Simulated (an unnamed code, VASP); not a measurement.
**Al4Si in VASP and in the unnamed code**

INCAR

```
SYSTEM = Al4Si
PREC = Accurate
ENCUT = 520
EDIFF = 1E-6
ISMEAR = -1
SIGMA = 0.08
LREAL = .FALSE.
LASPH = .TRUE.
NELM = 80
ALGO = Normal
ISIF = 2
LWAVE = .FALSE.
LCHARG = .FALSE.
LDIPOL = .TRUE.
IDIPOL = 3
DIPOL = 0.5 0.5 0.500
GGA = PS
NBANDS = 16
```

File KPOINTS:

```
Automatic mesh
0
G
  14 14 1
  0 0 0
```

File POSCAR:

```
Al4Si
1.0
    2.8394494519      0.0000000000      0.0000000000
    0.0000000000      2.8394494519      0.0000000000
    0.0000000000      0.0000000000     24.0312000000
Si Al
1 4
Direct
    0.0000000000      0.0000000000      0.3302306759
    0.5000000000      0.5000000000      0.4149406378
    0.0000000000      0.0000000000      0.4999999975
    0.5000000000      0.5000000000      0.5850593614
    0.0000000000      0.0000000000      0.6697693273
```

Input for the unnamed code:

```yaml
crystal:
  lattice:
    - [2.8394494519, 0.0, 0.0]
    - [0.0, 2.8394494519, 0.0]
    - [0.0, 0.0, 24.0312]
  atoms:
    - { symbol: Si, position: [0.0, 0.0, 0.3302306759] }
    - { symbol: Al, position: [0.5, 0.5, 0.4149406378] }
    - { symbol: Al, position: [0.0, 0.0, 0.4999999975] }
    - { symbol: Al, position: [0.5, 0.5, 0.5850593614] }
    - { symbol: Al, position: [0.0, 0.0, 0.6697693273] }
kpoints:
  mp_grid: { grid: [14, 14, 1] }
scf:
  occupations: { method: fermi_dirac, width: 0.08 }
hamiltonian:
  xc: pbesol
  pseudopotentials: { kind: all_electron, lapw: { basis_error: 0.001 } }
output:
  forces: true
  stress: true
  eigenvalues: true
efield:
  axis: 3
  amplitude: 0
  dipole_correction: true
```

Alike in both runs: task single point; functional PBEsol; k mesh 14 × 14 × 1; occupations fermi-dirac, width 0.08 eV; no spin polarisation.

|  | VASP | unnamed code |
| --- | --- | --- |
| version | VASP 6.6.1 | unnamed code |
| potentials or method | VASP PAW PBE potentials, release 64 (Si, Al), cutoff 520 eV | all-electron LAPW, scalar-relativistic |

```csv
,VASP,unnamed code,unnamed code less VASP
rms of the force components (eV/Å),0.208,0.208,-0.0002
```

VASP's potentials were made for PBE, not for PBEsol. Atom by atom the forces differ by 0.001 eV/Å (rms over components). The unnamed code ran all-electron here, and VASP with PAW potentials.

Cost of the runs:

- unnamed code: 18 s of wall time on 2 threads of an Arm Neoverse V2, started by `dft run input.yaml --threads 2 --pin off --max-ram 4096MiB --backend cpu --events-out ev --progress --plain --runs-dir out`.

Each run was timed once on a shared host, so it is rough. A time includes anything else that the run computed. The unnamed code was a development build. These times show the scale of the cost.
